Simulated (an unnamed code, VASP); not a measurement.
ZnO in VASP and in the unnamed code

The input INCAR:

```
PREC     = Accurate       # precision mode
ENCUT    = 600            # plane-wave cutoff, eV
EDIFF    = 1E-7           # SCF threshold, eV
ISMEAR   = 0              # smearing method
SIGMA    = 0.02           # smearing width, eV
LREAL    = False          # projectors in reciprocal space
LASPH    = True           # aspherical terms in the spheres
NELM     = 80             # most SCF steps
ALGO     = Normal         # electronic algorithm
ISIF     = 3              # what is computed and relaxed
LWAVE    = False          # write WAVECAR
LCHARG   = False          # write CHGCAR
GGA      = PE             # functional
IBRION   = 2              # ionic algorithm
NSW      = 80             # ionic steps
EDIFFG   = -0.01          # ionic threshold
```

The input KPOINTS:

```
regular mesh
0
Gamma
  4 4 8
```

File POSCAR:

```
ZnO
1.0
    5.5175700700      0.0000000000      0.0000000000
    0.0000000000      5.5175700700      0.0000000000
    0.0000000000      0.0000000000      3.2587787700
Zn O
4 4
Direct
    0.1819728400      0.1819728400      0.5000000000
    0.8180271600      0.8180271600      0.5000000000
    0.6819728400      0.3180271600      0.0000000000
    0.3180271600      0.6819728400      0.0000000000
    0.8172472300      0.1827527700      0.5000000000
    0.1827527700      0.8172472300      0.5000000000
    0.6827527700      0.6827527700      0.0000000000
    0.3172472300      0.3172472300      0.0000000000
```

Input for the unnamed code:

```yaml
crystal:
  lattice:
    - [5.51757007, 0.0, 0.0]
    - [0.0, 5.51757007, 0.0]
    - [0.0, 0.0, 3.25877877]
  atoms:
    - { symbol: Zn, position: [0.18197284, 0.18197284, 0.5] }
    - { symbol: Zn, position: [0.81802716, 0.81802716, 0.5] }
    - { symbol: Zn, position: [0.68197284, 0.31802716, 0.0] }
    - { symbol: Zn, position: [0.31802716, 0.68197284, 0.0] }
    - { symbol: O, position: [0.81724723, 0.18275277, 0.5] }
    - { symbol: O, position: [0.18275277, 0.81724723, 0.5] }
    - { symbol: O, position: [0.68275277, 0.68275277, 0.0] }
    - { symbol: O, position: [0.31724723, 0.31724723, 0.0] }
basis:
  ecutwfc: 420
kpoints:
  mp_grid: { grid: [4, 4, 8] }
hamiltonian:
  xc: pbe
scf:
  occupations: { method: gaussian, width: 0.02 }
output:
  forces: true
  stress: true
  eigenvalues: true
relax:
  adjacent_minimum: "off"
  f_tol: 0.01
  max_steps: 60
  cell: { stress_tol: 0.05 }
```

Alike in both runs: task relaxation of cell and atoms; functional PBE; k mesh 4 × 4 × 8; occupations gaussian, width 0.02 eV; no spin polarisation.

```csv
,VASP,unnamed code
version,VASP 6.6.1,unnamed code
potentials or method,"VASP PAW PBE potentials, release 64 (Zn, O)","scalar-relativistic, plane waves, PAW"
plane-wave cutoff (eV),600,420
valence electrons in the cell,72,72
```

```csv
,VASP,unnamed code,unnamed code less VASP
"gap on the k mesh at the Fermi level, each at its own relaxed structure (eV)",0.74,0.76,+0.018
relaxed volume (Å³/atom),12.96,12.89,-0.072
relaxed length of the cell vector where the two differ most in proportion (Å),3.287,3.278,-0.0084
```

Run times:

|  | VASP | unnamed code |
| --- | --- | --- |
| wall time | not given | 37 s |
| run on | 1 core | 2 threads |
| processor | virtual AMD Turin | Intel Xeon at 2.7 GHz |
| launch command | `mpirun -np 1 vasp_std > vasp.out` | `dft run input.yaml --threads 2 --pin off --max-ram 5120MiB --backend cpu --events-out ev --progress --plain --runs-dir out` |

Each time is that of a single run on a shared host, so it is rough. The unnamed code's time covers its whole relaxation, of 7 steps. The unnamed code was a development build.
